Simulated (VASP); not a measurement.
Wanted: the native input for a VASP 6.6.1 run.

* Task: single point
* Functional: PBEsol
* Potentials or basis: VASP PAW PBE potentials, release 64 (V_sv, N)
* Cutoff: 520 eV
* k mesh: 24 × 24 × 10
* Occupations: gaussian, width 0.15 eV
* Spin: no spin polarisation
* Dipole correction: no
* Further INCAR settings: ALGO = Normal; EDIFF = 1e-06; NBANDS = 28

The structure of V2N3 lies in POSCAR:

```
V2N3
1.0
    2.6158797138      0.0000000000      0.0000000000
   -1.3079398569      2.2654182854      0.0000000000
    0.0000000000      0.0000000000      6.9971906928
V N
2 3
Direct
    0.6666666667      0.3333333333      0.3021155180
    0.3333333333      0.6666666667      0.6978844820
    0.0000000000      0.0000000000      0.5000000000
    0.0000000000      0.0000000000      0.1074399115
    0.0000000000      0.0000000000      0.8925600885
```

This cell differs from its parent crystal: ratio of the length along z to the lengths across it x 1.2, volume and fractional coordinates fixed.

One way to write it, as run:

INCAR

```
  ALGO = Normal
  EDIFF = 1E-6
  ENCUT = 520
  GGA = PS
  ISIF = 2
  ISMEAR = 0
  LASPH = True
  LCHARG = False
  LREAL = False
  LWAVE = False
  NBANDS = 28
  NELM = 80
  PREC = Accurate
  SIGMA = 0.15
```

KPOINTS

```
k-points
0
Gamma
  24 24 10
```

Potentials or basis: VASP PAW PBE potentials, release 64 (V_sv, N).

Launch:

```console
$ cat potpaw_PBE.64/V_sv/POTCAR potpaw_PBE.64/N/POTCAR > POTCAR
$ mpirun -np 1 vasp_std > vasp.out
```

It gave:

```json
{
 "Pressure": "-9.8 GPa",
 "Largest force": "1.957 eV/Å",
 "Band gap on the k mesh": "zero (an odd number of electrons rules out a gap without spin polarisation)"
}
```

Caveat: the stress differs along the axes, from -87 to 29 GPa; the PAW data sets were made with another functional, which shifts forces and pressure a little; an odd number of electrons without spin polarisation forces a metal; a magnetic or distorted state may lie lower; the run has no spin polarisation.

Wall time 7.4 min on 1 thread of Intel Xeon 8481C, with other jobs on the host, peak memory 0.58 GiB.
